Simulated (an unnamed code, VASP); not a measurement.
## Fe in VASP and in the unnamed code

INCAR

```
SYSTEM = Fe
PREC = Accurate
ENCUT = 520
EDIFF = 1E-6
ISMEAR = -1
SIGMA = 0.05
LREAL = .False.
LASPH = .True.
NELM = 150
ALGO = Normal
ISIF = 2
LWAVE = .False.
LCHARG = .False.
ISPIN = 2
MAGMOM = 1.988
LORBIT = 11
LMAXMIX = 4
GGA = CA
NBANDS = 14
```

KPOINTS

```
Automatic mesh
0
Gamma
  26 26 26
  0 0 0
```

Contents of POSCAR:

```
Fe
1.0
   -1.3560204901      1.3560204901      1.3560204901
    1.3560204901     -1.3560204901      1.3560204901
    1.3560204901      1.3560204901     -1.3560204901
Fe
1
Direct
    0.0000000000      0.0000000000      0.0000000000
```

Input for the unnamed code:

```yaml
crystal:
  lattice:
    - [-1.3560204901, 1.3560204901, 1.3560204901]
    - [1.3560204901, -1.3560204901, 1.3560204901]
    - [1.3560204901, 1.3560204901, -1.3560204901]
  atoms:
    - { symbol: Fe, position: [0.0, 0.0, 0.0], spin: 1.988 }
hamiltonian:
  xc: lda
  pseudopotentials:
    kind: paw
    paw:
      Fe: "pseudopotentials/Fe.paw"
basis:
  ecutwfc: 420
  fft_grid_basis: typed
kpoints:
  mp_grid: { grid: [26, 26, 26], shift: [0, 0, 0] }
magnetization:
  spin_polarized: true
scf:
  occupations: { method: fermi_dirac, width: 0.05 }
output:
  stress: true
```

Alike in both runs: task single point; functional LDA; k mesh 26 × 26 × 26; occupations fermi-dirac, width 0.05 eV; collinear spin.

|  | VASP | unnamed code |
| --- | --- | --- |
| version | VASP 6.6.1 | unnamed code |
| potentials or method | VASP PAW LDA potentials, release 64 (Fe), cutoff 520 eV | plane waves (420 eV) with PAW, scalar-relativistic |
| valence electrons in the cell | 8 | 16 |

```tsv
	VASP	unnamed code	unnamed code less VASP
pressure (GPa)	10.9	11.8	+0.92
net moment per atom (μB)	1.89	1.92	+0.031
size of the moment on the site where the two differ most (μB)	1.85	1.92	+0.063
```

LDA's correlation is that of Perdew and Zunger in VASP and of Perdew and Wang (1992) in the unnamed code. Site moments also hang on the region over which each program counts them. VASP's potentials hold 8 valence electrons a cell and the unnamed code's 16, so a difference there can come from the potentials and not from the codes.
